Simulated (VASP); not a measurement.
# Nb: single point with PBE

The system is Nb.

```xyz
1
Lattice="-1.6640 1.6640 1.6640 1.6640 -1.6640 1.6640 1.6640 1.6640 -1.6640" Properties=species:S:1:pos:R:3 pbc="T T T"
Nb    0.0000    0.0000    0.0000
```

| Property | Result |
| --- | --- |
| Program | VASP 6.6.1 |
| Task | single point |
| Functional | PBE |
| Potentials or basis | VASP PAW PBE potentials, release 64 (Nb_sv) |
| Cutoff | 500 eV |
| k mesh | 9 × 9 × 9 |
| Occupations | fermi-dirac, width 0.05 eV |
| Spin | no spin polarisation |

The pressure is -3.3 GPa and the band gap on the k mesh is zero (an odd number of electrons rules out a gap without spin polarisation).

Levels at points of the mesh, in eV from the Fermi level:
| k point | band 4 | band 5 | band 6 | band 7 | band 8 | band 9 |
| --- | --- | --- | --- | --- | --- | --- |
| (0.00, 0.00, 0.00) | -29.74 | -5.90 | 0.37 | 0.37 | 0.37 | 3.21 |

It took 7.7 s on 1 thread of Intel Xeon 8259CL, on a shared host, peak memory 0.14 GiB.

Caveat: the cell stands under tension.
